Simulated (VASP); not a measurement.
# CsCd2 (P-6m2) in VASP: notebook

The runs below take CsCd2 through single point, with PBE.

Everything below comes from runs of VASP 6.6.1. Logs are shortened: lines on timing, memory, paths and dates and some standing lists are left out, and cuts for length are marked.

**1. The cell of the first run**

It takes space group P-6m2 (No. 187, hexagonal). The conventional cell has a = 4.880 Å, b = 4.880 Å, c = 8.216 Å, α = 90.00°, β = 90.00°, γ = 120.00°. Within 5.1 Å of Cs (site symmetry -6m2) lie 6 Cd at 3.89 Å and 6 Cs at 4.88 Å. Cd (site symmetry 3m) has 1 Cd at 2.87 Å and 3 Cs at 3.89 Å within 3.9 Å.

The cell was generated, and may not be a known phase.

**2. Single point, PBE**

The input, INCAR:

```
PREC     = Accurate       # precision mode
ENCUT    = 500            # plane-wave cutoff, eV
EDIFF    = 1E-6           # SCF threshold, eV
ISMEAR   = 0              # smearing method
SIGMA    = 0.2            # smearing width, eV
LREAL    = False          # projectors in reciprocal space
LASPH    = True           # aspherical terms in the spheres
NELM     = 120            # most SCF steps
ALGO     = Normal         # electronic algorithm
ISIF     = 2              # what is computed and relaxed
LWAVE    = False          # write WAVECAR
LCHARG   = False          # write CHGCAR
GGA      = PE             # functional
NBANDS   = 24             # bands
GGA_COMPAT= False
```

The input, KPOINTS:

```
Automatic mesh
0
Gamma
  5 5 3
```

The input, POSCAR:

```
CsCd2
1.0
    4.8795439778     -0.0000000031      0.0000000000
   -2.4397719862      4.2258090452      0.0000000000
    0.0000000000      0.0000000000      8.2161995570
Cs Cd
1 2
Direct
    0.6666666667      0.3333333333      0.5000000000
    0.3333333333      0.6666666667      0.1743798020
    0.3333333333      0.6666666667      0.8256201980
```

Potentials or basis: VASP PAW PBE potentials, release 64 (Cs_sv, Cd).

Launch:

```bash
cat potpaw_PBE.64/Cs_sv/POTCAR potpaw_PBE.64/Cd/POTCAR > POTCAR
mpirun -np 1 vasp_std > vasp.out
```

OUTCAR:

```text
PREC = Accurate
   ENCUT = 500
   EDIFF = 1E-6
   ISMEAR = 0
   LREAL = False
   LASPH = True
   NELM = 120
   ISIF = 2
   GGA = PE

 ion  position               nearest neighbor table
   1  0.667  0.333  0.500-
   2  0.333  0.667  0.174-   3 2.87
   3  0.333  0.667  0.826-   2 2.87

  LATTYP: Found a hexagonal cell.
 ALAT       =     4.8795439778
 C/A-ratio  =     1.6838047970

  Lattice vectors:

 A1 = (   4.8795439778,  -0.0000000031,   0.0000000000)
 A2 = (  -2.4397719862,   4.2258090452,   0.0000000000)
 A3 = (   0.0000000000,   0.0000000000,   8.2161995570)

Analysis of symmetry for initial positions (statically):
=====================================================================
 Subroutine PRICEL returns:
 Original cell was already a primitive cell.

 Routine SETGRP: Setting up the symmetry group for a
 hexagonal supercell.

 Subroutine GETGRP returns: Found 12 space group operations
 (whereof 12 operations were pure point group operations)
 out of a pool of 24 trial point group operations.

The static configuration has the point symmetry D_3h.

Analysis of symmetry for dynamics (positions and initial velocities):
=====================================================================
 Subroutine PRICEL returns:
 Original cell was already a primitive cell.

 Routine SETGRP: Setting up the symmetry group for a
 hexagonal supercell.

 Subroutine GETGRP returns: Found 12 space group operations
 (whereof 12 operations were pure point group operations)
 out of a pool of 24 trial point group operations.

The dynamic configuration has the point symmetry D_3h.

 Subroutine INISYM returns: Found 12 space group operations
 (whereof 12 operations are pure point group operations),
 and found     1 'primitive' translations

----------------------------------------------------------------------------------------

                                     Primitive cell

  volume of cell :     169.4182

  direct lattice vectors                    reciprocal lattice vectors
     4.879543978 -0.000000003  0.000000000     0.204937184  0.118320538  0.000000000
    -2.439771986  4.225809045  0.000000000     0.000000000  0.236641076  0.000000000
     0.000000000  0.000000000  8.216199557     0.000000000  0.000000000  0.121710773

  length of vectors
     4.879543978  4.879543978  8.216199557     0.236641076  0.236641076  0.121710773

  position of ions in fractional coordinates (direct lattice)
     0.666666667  0.333333333  0.500000000
     0.333333333  0.666666667  0.174379802
     0.333333333  0.666666667  0.825620198

  ion indices of the primitive-cell ions
   primitive index   ion index
                 1           1
                 2           2
                 3           3

----------------------------------------------------------------------------------------

 KPOINTS: Automatic mesh

Automatic generation of k-mesh.
 Grid dimensions read from file:
 generate k-points for:    5    5    3

 Generating k-lattice:

  Cartesian coordinates                     Fractional coordinates (reciprocal lattice)
     0.040987437  0.023664108  0.000000000     0.200000000  0.000000000  0.000000000
     0.000000000  0.047328215  0.000000000     0.000000000  0.200000000  0.000000000
     0.000000000  0.000000000  0.040570258     0.000000000  0.000000000  0.333333333

  Length of vectors
     0.047328215  0.047328215  0.040570258

  Shift w.r.t. Gamma in fractional coordinates (k-lattice)
     0.000000000  0.000000000  0.000000000

 Subroutine IBZKPT returns following result:
 ===========================================

 Found     10 irreducible k-points:

 Following reciprocal coordinates:
            Coordinates               Weight
  0.000000  0.000000  0.000000      1.000000
  0.200000  0.000000  0.000000      6.000000
  0.400000  0.000000  0.000000      6.000000
  0.200000  0.200000  0.000000      6.000000
  0.400000  0.200000  0.000000      6.000000
  0.000000  0.000000  0.333333      2.000000
  0.200000  0.000000  0.333333     12.000000
  0.400000  0.000000  0.333333     12.000000
  0.200000  0.200000  0.333333     12.000000
  0.400000  0.200000  0.333333     12.000000
   k-points           NKPTS =     10   k-points in BZ     NKDIM =     10   number of bands    NBANDS=     24
   number of dos      NEDOS =    301   number of ions     NIONS =      3
   total plane-waves  NPLWV =  77760
   dimension x,y,z NGX =    36 NGY =   36 NGZ =   60
   dimension x,y,z NGXF=    72 NGYF=   72 NGZF=  120
   ions per type =               1   2
   NGX,Y,Z   is equivalent  to a cutoff of  12.27, 12.27, 12.14 a.u.
   NGXF,Y,Z  is equivalent  to a cutoff of  24.53, 24.53, 24.28 a.u.
 SYSTEM =  unknown system
   PREC   = accura    normal or accurate (medium, high low for compatibility)
   ISTART =      0    job   : 0-new  1-cont  2-samecut
   ICHARG =      2    charge: 1-file 2-atom 10-const
   ISPIN  =      1    spin polarized calculation?
   LNONCOLLINEAR =      F non collinear calculations
   LSORBIT =      F    spin-orbit coupling
   LASPH  =      T    aspherical Exc in radial PAW
   ENCUT  =  500.0 eV  36.75 Ry    6.06 a.u.   8.90  8.90 14.98*2*pi/ulx,y,z
   NELM   =    120;   NELMIN=  2; NELMDL= -5     # of ELM steps
   EDIFF  = 0.1E-05   stopping-criterion for ELM
   LREAL  =      F    real-space projection
   EDIFFG = 0.1E-04   stopping-criterion for IOM
   NSW    =      0    number of steps for IOM
   IBRION =     -1    ionic relax: 0-MD 1-quasi-New 2-CG
   NFREE  =      0    steps in history (QN), initial steepest desc. (CG)
   ISIF   =      2    stress and relaxation
   ISYM   =      2    0-nonsym 1-usesym 2-fastsym
   POTIM  = 0.5000    time-step for ionic-motion
   TEBEG  =    0.0;   TEEND  =   0.0 temperature during run
   PSTRESS=    0.0 pullay stress
   NELECT =      33.0000    total number of electrons
   NUPDOWN=      -1.0000    fix difference up-down
   EMIN   =  10.00;   EMAX   =-10.00  energy-range for DOS
   EFERMI =   0.00;   METHOD = LEGACY
   ISMEAR =     0;   SIGMA  =   0.20  broadening in eV -4-tet -1-fermi 0-gaus
   EFERMI_NEDOS =   21; number of points for ismear=-14 and -15
   IALGO  =     38    algorithm
   IMIX   =      4    mixing-type and parameters
     AMIX     =   0.40;   BMIX     =  1.00
     AMIX_MAG =   1.60;   BMIX_MAG =  1.00
  volume/ion in A,a.u.               =      56.47       381.10
  Fermi-wavevector in a.u.,A,eV,Ry     =   0.948985  1.793322 12.253039  0.900573
  Thomas-Fermi vector in A             =   2.077225
   LORBIT       =      0    0 simple, 1 ext, 2 COOP (PROOUT), +10 PAW based schemes
   GGA     = PE    functional components
   LHFCALC =     F    Hartree Fock is set to
   AEXX    =    0.0000 exact exchange contribution
   IVDW    =     0    specifies the selected vdW correction
   LEPSILON=     F    determine dielectric tensor
   LRPA    =     F    only Hartree local field effects (RPA)
 non-spin polarized calculation
 Gauss-broadening in eV      SIGMA  =   0.20
  energy-cutoff  :      500.00
  volume of cell :      169.42
 maximum number of plane-waves:      4311
 NGX is ok and might be reduce to    36

 number of electron      33.0000006 magnetization

 Free energy of the ion-electron system (eV)
  ---------------------------------------------------
  ext. energy  EPLUGINS =         0.00000000
  ---------------------------------------------------
  free energy    TOTEN  =        -1.70148352 eV

  energy without entropy =       -1.66237216  energy(sigma->0) =       -1.68192784

 E-fermi :   0.4160     XC(G=0):  -6.8886

 val. band max:        0.3594849452   @ k =   0.4000   0.0000   0.3333
 cond. band min:       0.5297739980   @ k =   0.2000   0.2000   0.0000
 fundamental gap:      0.1702890528
 Fermi energy:         0.4160277197

 k-point     1 :       0.0000    0.0000    0.0000
  band No.  band energies     occupation
      1     -22.8552      2.00000
      2      -9.7272      2.00000
      3      -9.5972      2.00000
      4      -9.5972      2.00000
      5      -8.8745      2.00000
      6      -8.5832      2.00000
[... 16 lines left out ...]
     23       4.8986      0.00000
     24       4.8986      0.00000

 k-point     2 :       0.2000    0.0000    0.0000
  band No.  band energies     occupation
      1     -22.8483      2.00000
      2      -9.7182      2.00000
      3      -9.7111      2.00000
      4      -9.6250      2.00000
      5      -8.8664      2.00000
      6      -8.5921      2.00000
[... 16 lines left out ...]
     23       4.3991      0.00000
     24       4.8160      0.00000

 k-point     3 :       0.4000    0.0000    0.0000
  band No.  band energies     occupation
      1     -22.8371      2.00000
      2      -9.9005      2.00000
      3      -9.6854      2.00000
      4      -9.6689      2.00000
      5      -8.8565      2.00000
      6      -8.6038      2.00000
[... 16 lines left out ...]
     23       4.6904      0.00000
     24       5.2280      0.00000

 k-point     4 :       0.2000    0.2000    0.0000
  band No.  band energies     occupation
      1     -22.8393      2.00000
      2      -9.8372      2.00000
      3      -9.6928      2.00000
      4      -9.6903      2.00000
      5      -8.8571      2.00000
      6      -8.6012      2.00000
[... 16 lines left out ...]
     23       4.4917      0.00000
     24       5.5059      0.00000

 k-point     5 :       0.4000    0.2000    0.0000
  band No.  band energies     occupation
      1     -22.8337      2.00000
      2      -9.8920      2.00000
      3      -9.7505      2.00000
      4      -9.6777      2.00000
      5      -8.8515      2.00000
      6      -8.6064      2.00000
[... 16 lines left out ...]
     23       5.2264      0.00000
     24       5.3522      0.00000

 k-point     6 :       0.0000    0.0000    0.3333
  band No.  band energies     occupation
      1     -22.8552      2.00000
      2      -9.7314      2.00000
      3      -9.5952      2.00000
      4      -9.5952      2.00000
      5      -8.8674      2.00000
      6      -8.5928      2.00000
[... 16 lines left out ...]
     23       5.1727      0.00000
     24       5.2431      0.00000

 k-point     7 :       0.2000    0.0000    0.3333
  band No.  band energies     occupation
      1     -22.8483      2.00000
      2      -9.7155      2.00000
      3      -9.7139      2.00000
      4      -9.6227      2.00000
      5      -8.8642      2.00000
      6      -8.5932      2.00000
[... 16 lines left out ...]
     23       4.6053      0.00000
     24       5.1899      0.00000

 k-point     8 :       0.4000    0.0000    0.3333
  band No.  band energies     occupation
      1     -22.8371      2.00000
      2      -9.8952      2.00000
      3      -9.6894      2.00000
      4      -9.6661      2.00000
      5      -8.8599      2.00000
      6      -8.5941      2.00000
[... 16 lines left out ...]
     23       4.3735      0.00000
     24       5.0234      0.00000

 k-point     9 :       0.2000    0.2000    0.3333
  band No.  band energies     occupation
      1     -22.8393      2.00000
      2      -9.8323      2.00000
      3      -9.6942      2.00000
      4      -9.6896      2.00000
      5      -8.8604      2.00000
      6      -8.5967      2.00000
[... 16 lines left out ...]
     23       4.0756      0.00000
     24       5.2270      0.00000

 k-point    10 :       0.4000    0.2000    0.3333
  band No.  band energies     occupation
      1     -22.8337      2.00000
      2      -9.8867      2.00000
      3      -9.7468      2.00000
      4      -9.6817      2.00000
      5      -8.8581      2.00000
      6      -8.5996      2.00000
[... 16 lines left out ...]
     23       4.2538      0.00000
     24       5.1646      0.00000

------------------------ aborting loop because EDIFF is reached ----------------------------------------

  FORCE on cell =-STRESS in cart. coord.  units (eV):
  Direction    XX          YY          ZZ          XY          YZ          ZX
  --------------------------------------------------------------------------------------
  -------------------------------------------------------------------------------------
  Total       -0.0157929     -0.0157929      0.6324097     -0.0000000      0.0000000      0.0000000
  in kB       -0.1493522     -0.1493522      5.9806586     -0.0000000      0.0000000      0.0000000
  external PRESSURE =       1.8939847 kB  Pullay stress =       0.0000000 kB

 VOLUME and BASIS-vectors are now :
 -----------------------------------------------------------------------------
  energy-cutoff  :      500.00
  volume of cell :      169.42
      direct lattice vectors                 reciprocal lattice vectors
     4.879543978 -0.000000003  0.000000000     0.204937184  0.118320538  0.000000000
    -2.439771986  4.225809045  0.000000000     0.000000000  0.236641076  0.000000000
     0.000000000  0.000000000  8.216199557     0.000000000  0.000000000  0.121710773

 POSITION                                       TOTAL-FORCE (eV/Angst)
 -----------------------------------------------------------------------------------
      2.43977      1.40860      4.10810        -0.000000     -0.000000      0.000000
      0.00000      2.81721      1.43274         0.000000      0.000000      0.026223
      0.00000      2.81721      6.78346         0.000000      0.000000     -0.026223
 -----------------------------------------------------------------------------------
    total drift:                                0.000000     -0.000000     -0.000000

  FREE ENERGIE OF THE ION-ELECTRON SYSTEM (eV)
  ---------------------------------------------------
  free  energy   TOTEN  =        -1.7014835216 eV

  energy  without entropy=       -1.6623721591  energy(sigma->0) =       -1.68192784
```

Wall time 26 s (1 thread of Intel Xeon 8481C, shared host); peak memory 0.28 GiB.

Results:

| Item | Value |
| --- | --- |
| Free energy | -1.7015 eV |
| Pressure | 0.2 GPa |
| Largest force | 0.026 eV/Å |
| Band gap on the k mesh | zero (an odd number of electrons rules out a gap without spin polarisation) |

Forces on the atoms (eV/Å):
```
Cs   0.000  0.000  0.000
Cd   0.000  0.000  0.026
Cd   0.000  0.000 -0.026
```

Levels at points of the mesh, in eV from the Fermi level:
```tsv
k point	band 13	band 14	band 15	band 16	band 17	band 18	band 19	band 20	band 21	band 22
(0.00, 0.00, 0.00)	-8.67	-8.56	-4.65	-2.22	-0.86	2.37	2.37	2.98	3.83	3.83
```

Caveat: spin-orbit coupling is left out, which moves the levels of the heavy elements.

**3. Single point, PBE**

This run uses another cell than the first one.

The input, INCAR:

```
ALGO = Normal ; EDIFF = 1E-6
ENCUT = 500 ; GGA = PE
GGA_COMPAT = False ; ISIF = 2
ISMEAR = 0 ; LASPH = True
LCHARG = False ; LREAL = False
LWAVE = False ; NBANDS = 24
NELM = 120 ; PREC = Accurate
SIGMA = 0.2
```

The input, KPOINTS:

```
k-points
0
Gamma
  7 7 2
```

The input, POSCAR:

```
CsCd2
1.0
    3.8646351779      0.0000000000      0.0000000000
   -1.9323175890      3.3468722404      0.0000000000
    0.0000000000      0.0000000000     13.3586655502
Cs Cd
1 2
Direct
    0.3333333333      0.6666666667      0.0000000000
    0.6666666667      0.3333333333      0.7657976587
    0.6666666667      0.3333333333      0.2342023413
```

Potentials or basis: VASP PAW PBE potentials, release 64 (Cs_sv, Cd).

Launch:

```bash
cat potpaw_PBE.64/Cs_sv/POTCAR potpaw_PBE.64/Cd/POTCAR > POTCAR
mpirun -np 1 vasp_std > vasp.out
```

OUTCAR:

```text
EDIFF = 1E-6
   ENCUT = 500
   GGA = PE
   ISIF = 2
   ISMEAR = 0
   LASPH = True
   LREAL = False
   NELM = 120
   PREC = Accurate

 ion  position               nearest neighbor table
   1  0.333  0.667  0.000-
   2  0.667  0.333  0.766-
   3  0.667  0.333  0.234-

  LATTYP: Found a hexagonal cell.
 ALAT       =     3.8646351779
 C/A-ratio  =     3.4566433661
[... 611 lines left out ...]
     24       4.0234      0.00000

------------------------ aborting loop because EDIFF is reached ----------------------------------------

  FORCE on cell =-STRESS in cart. coord.  units (eV):
  Direction    XX          YY          ZZ          XY          YZ          ZX
  --------------------------------------------------------------------------------------
  -------------------------------------------------------------------------------------
  Total        0.7163293      0.7163293      0.0715836     -0.0000000      0.0000000     -0.0000000
  in kB        6.6422096      6.6422096      0.6637634     -0.0000000      0.0000000     -0.0000000
  external PRESSURE =       4.6493942 kB  Pullay stress =       0.0000000 kB

 VOLUME and BASIS-vectors are now :
 -----------------------------------------------------------------------------
  energy-cutoff  :      500.00
  volume of cell :      172.79
      direct lattice vectors                 reciprocal lattice vectors
     3.864635178  0.000000000  0.000000000     0.258756637  0.149393214  0.000000000
    -1.932317589  3.346872240  0.000000000     0.000000000  0.298786427  0.000000000
     0.000000000  0.000000000 13.358665550     0.000000000  0.000000000  0.074857776

 POSITION                                       TOTAL-FORCE (eV/Angst)
 -----------------------------------------------------------------------------------
     -0.00000      2.23125      0.00000        -0.000000      0.000000      0.000000
      1.93232      1.11562     10.23003         0.000000      0.000000     -0.015244
      1.93232      1.11562      3.12863         0.000000      0.000000      0.015244
 -----------------------------------------------------------------------------------
    total drift:                                0.000000     -0.000000      0.000000

  FREE ENERGIE OF THE ION-ELECTRON SYSTEM (eV)
  ---------------------------------------------------
  free  energy   TOTEN  =        -1.2506679177 eV

  energy  without entropy=       -1.2135987727  energy(sigma->0) =       -1.23213335
```

stdout:

```text
POSCAR found type information on POSCAR CsCd
 POSCAR found :  2 types and       3 ions
 scaLAPACK will be used
 LDA part: xc-table for (Slater+PW92), standard interpolation
 POSCAR, INCAR and KPOINTS ok, starting setup
 FFT: planning ... GRIDC
 FFT: planning ... GRID_SOFT
 FFT: planning ... GRID
 WAVECAR not read
 entering main loop
```

It took 55 s on 1 thread of Intel Xeon 8481C, shared host; peak memory 0.28 GiB.

Results:

```
Free energy            : -1.2507 eV
Pressure               : 0.5 GPa
Largest force          : 0.015 eV/Å
Band gap on the k mesh : zero (an odd number of electrons rules out a gap without spin polarisation)
```

Forces in eV/Å, atoms in the order of the input:
```
Cs   0.000  0.000  0.000
Cd   0.000  0.000 -0.015
Cd   0.000  0.000  0.015
```

Stress tensor (GPa, compression positive):
```
0.66 0.00 0.00
0.00 0.66 0.00
0.00 0.00 0.07
```

Levels at points of the mesh, in eV from the Fermi level:
```tsv
k point	band 14	band 15	band 16	band 17	band 18	band 19
(0.00, 0.00, 0.00)	-8.65	-4.83	-4.34	-0.92	0.85	0.86
(0.00, 0.00, 0.50)	-8.65	-4.82	-4.35	-0.83	0.48	1.09
```

Caveat: spin-orbit coupling is left out, which moves the levels of the heavy elements.

The gap in the log of VASP goes by the Fermi energy; the results here count the filled bands.